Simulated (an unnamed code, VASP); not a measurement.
# Two plane-wave programs on C

```
C
1.0
     1.22246    0.70579    3.32589
    -1.22246    0.70579    3.32589
     0.00000   -1.41157    3.32589
C
2
Direct
  0.83339 0.83339 0.83339
  0.16661 0.16661 0.16661
```

Alike in both runs: functional LDA; k mesh 21 × 21 × 21; occupations fermi-dirac, width 0.1 eV; no spin polarisation.

The unnamed code relaxed the structure, and its values are those at the end. VASP's run is a single point on that final structure, the one shown.

```csv
,VASP,unnamed code
version,VASP 6.6.1,unnamed code
potentials or method,"VASP PAW LDA potentials, release 64 (C), cutoff 600 eV","plane waves, PAW"
valence electrons in the cell,8,8
```

The unnamed code gave:

```
pressure (GPa) : 0.0
```

Q: What did VASP give for the same quantities?

A: Pressure (GPa): 0.3.

LDA's correlation is that of Perdew and Zunger in VASP and of Perdew and Wang (1992) in the unnamed code.
